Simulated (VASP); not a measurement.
A run of VASP 6.6.1 is set up as follows.

Contents of INCAR:

```
SYSTEM = ScAlN2
PREC = Accurate
ENCUT = 600
EDIFF = 1E-6
ISMEAR = 0
SIGMA = 0.1
LREAL = .False.
LASPH = .True.
NELM = 120
ALGO = Normal
ISIF = 2
LWAVE = .False.
LCHARG = .False.
GGA = PE
NBANDS = 34
GGA_COMPAT = .False.
```

Contents of KPOINTS:

```
regular mesh
0
Gamma
  6 6 6
  0 0 0
```

Contents of POSCAR:

```
ScAlN2
1.0
   -2.1994840000      2.1994840000      4.1986215000
    2.1994840000     -2.1994840000      4.1986215000
    2.1994840000      2.1994840000     -4.1986215000
Sc Al N
2 2 4
Direct
    0.7500000000      0.2500000000      0.5000000000
    0.0000000000      0.0000000000      0.0000000000
    0.2500000000      0.7500000000      0.5000000000
    0.5000000000      0.5000000000      0.0000000000
    0.4875140000      0.9875140000      0.5000000000
    0.2624860000      0.2624860000      0.0000000000
    0.0124860000      0.5124860000      0.5000000000
    0.7375140000      0.7375140000      0.0000000000
```

Potentials or basis: VASP PAW PBE potentials, release 64 (Sc_sv, Al, N).

Launch:

```sh
$ cat potpaw_PBE.64/Sc_sv/POTCAR potpaw_PBE.64/Al/POTCAR potpaw_PBE.64/N/POTCAR > POTCAR
$ mpirun -np 1 vasp_std > vasp.out
```

Problem. What does it give for the band gap on the k mesh?

Solution. 0.96 eV (least direct gap 1.05 eV).

Problem. Estimate the pressure.

Solution. -0.1 GPa.

Problem. What does it give for the largest force?

Solution. 0.003 eV/Å.

Forces in eV/Å, atoms in the order of the input:
```
Sc   0.000  0.000  0.000
Sc   0.000  0.000  0.000
Al   0.000  0.000  0.000
Al   0.000  0.000  0.000
N    0.000  0.000  0.003
N    0.000  0.000 -0.003
N    0.000  0.000 -0.003
N    0.000  0.000  0.003
```

A k mesh can miss the band edges.

Time and hardware: the PBE single point behind this (8 atoms in its input) needed 2.1 min (wall time) on one MPI rank of virtual AMD Turin. The host was shared with other jobs.
